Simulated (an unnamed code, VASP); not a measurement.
# One calculation of Ti3Al, two programs

Contents of INCAR:

```
ALGO = Fast ; EDIFF = 1E-6
ENCUT = 520 ; GGA = PE
ISIF = 2 ; ISMEAR = 0
LASPH = T ; LCHARG = F
LREAL = F ; LWAVE = F
NBANDS = 28 ; NELM = 60
PREC = Accurate ; SIGMA = 0.15
```

The input KPOINTS:

```
k-points
0
Gamma
  15 15 6
```

POSCAR

```
Ti3Al
1.0
    2.9297375378      0.0000000000      0.0000000000
   -1.4648687689      2.5372271341      0.0000000000
    0.0000000000      0.0000000000      9.2315308735
Ti Al
3 1
Direct
    0.5675562953      0.2889147638      0.0000000000
    0.3646262262      0.6806912891      0.7504575700
    0.3646262262      0.6806912891      0.2495424300
    0.7314636516      0.3623735775      0.5000000000
```

Input for the unnamed code:

```yaml
crystal:
  lattice:
    - [2.9297375378, 0.0, 0.0]
    - [-1.4648687689, 2.5372271341, 0.0]
    - [0.0, 0.0, 9.2315308735]
  atoms:
    - { symbol: Ti, position: [0.5675562953, 0.2889147638, 0.0] }
    - { symbol: Ti, position: [0.3646262262, 0.6806912891, 0.75045757] }
    - { symbol: Ti, position: [0.3646262262, 0.6806912891, 0.24954243] }
    - { symbol: Al, position: [0.7314636516, 0.3623735775, 0.5] }
basis:
  ecutwfc: 520.0
kpoints:
  mp_grid: { grid: [15, 15, 6] }
hamiltonian:
  xc: pbe
  pseudopotentials: { kind: paw, paw: { folder: soft_1 } }
scf:
  occupations: { method: gaussian, width: 0.15 }
output:
  forces: true
  stress: true
  eigenvalues: true
```

Change from the starting cell: mode 4 frozen in at -0.225 Å and mode 5 at -0.113 Å (largest displacements).

Alike in both runs: task single point; functional PBE; k mesh 15 × 15 × 6; occupations gaussian, width 0.15 eV; no spin polarisation.

|  | VASP | unnamed code |
| --- | --- | --- |
| version | VASP 6.6.1 | unnamed code |
| potentials or method | VASP PAW PBE potentials, release 64 (Ti_sv, Al) | scalar-relativistic, plane waves, PAW |
| plane-wave cutoff (eV) | 520 | 520 |
| valence electrons in the cell | 39 | 39 |

VASP gave:

| Property | Result |
| --- | --- |
| gap on the k mesh at the Fermi level (eV) | none |
| pressure (GPa) | -0.3 |
| traceless stress, the component that is largest in VASP (GPa) | -1.14 |
| rms of the force components (eV/Å) | 0.130 |

**Question.** What did the unnamed code give for the same quantities?

**Answer.** gap on the k mesh at the Fermi level (eV): none; pressure (GPa): -0.1; traceless stress, the component that is largest in VASP (GPa): -1.16; rms of the force components (eV/Å): 0.131.

Atom by atom the forces differ by 0.003 eV/Å (rms over components). A gap of «none» marks a metal or a gap that the smearing closes.

Cost of the runs:

- unnamed code: 91 s of wall time on 2 threads of an Arm Neoverse N1, started by `dft run input.yaml --threads 2 --pin off --max-ram 4096MiB --backend cpu --events-out ev --progress --plain --runs-dir out`.

Each time is that of a single run on a host shared with other jobs, which can slow it. A time includes anything else that the run computed. The unnamed code was a development build.
